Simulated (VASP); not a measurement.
Here is a VASP 6.6.1 calculation.

INCAR

```
  PREC = Accurate
  ENCUT = 500
  EDIFF = 1E-7
  ISMEAR = -1
  SIGMA = 0.02
  LREAL = F
  LASPH = T
  NELM = 120
  ALGO = Normal
  ISIF = 3
  LWAVE = F
  LCHARG = F
  GGA = PE
  IVDW = 12
  IBRION = 2
  NSW = 80
  EDIFFG = -0.01
  GGA_COMPAT = F
  NELMIN = 4
```

KPOINTS

```
regular mesh
0
Gamma
  5 5 2
```

File POSCAR:

```
MoS2
1.0
    3.2500000000      0.0000000000      0.0000000000
   -1.6250000000      2.8145830000      0.0000000000
    0.0000000000      0.0000000000     13.2000000000
Mo S
2 4
Direct
    0.3333333000      0.6666667000      0.2500000000
    0.6666667000      0.3333333000      0.7500000000
    0.3333333000      0.6666667000      0.6300000000
    0.6666667000      0.3333333000      0.1300000000
    0.6666667000      0.3333333000      0.3700000000
    0.3333333000      0.6666667000      0.8700000000
```

Potentials or basis: VASP PAW PBE potentials, release 64 (Mo_sv, S).

Run with:

```sh
$ cat potpaw_PBE.64/Mo_sv/POTCAR potpaw_PBE.64/S/POTCAR > POTCAR
$ mpirun -np 1 vasp_std > vasp.out
```

Problem. Estimate the relaxed cell.

Solution. a = 3.148 Å, b = 3.148 Å, c = 12.070 Å, α = 90.00°, β = 90.00°, γ = 120.00°.

Problem. Predict the space group after relaxing (to 0.1 Å).

Solution. P6_3/mmc (No. 194).

Problem. Predict the relaxed volume.

Solution. 17.26 Å³/atom.

Problem. What does it give for the band gap on the k mesh?

Solution. 0.83 eV (least direct gap 2.09 eV).

Forces in eV/Å, atoms in the order of the input:
```
Mo   0.000  0.000  0.000
Mo   0.000  0.000  0.000
S    0.000  0.000  0.006
S    0.000  0.000  0.006
S    0.000  0.000 -0.006
S    0.000  0.000 -0.006
```

Caveat: the k points lie up to 0.46 Å⁻¹ apart in the final cell. A k mesh can miss the band edges.

Cost: the PBE+D3(BJ) cell relaxation behind this (6 atoms in its input) took 9.2 min (wall time) on one MPI rank of Intel Xeon 8259CL. The host was shared with other jobs.
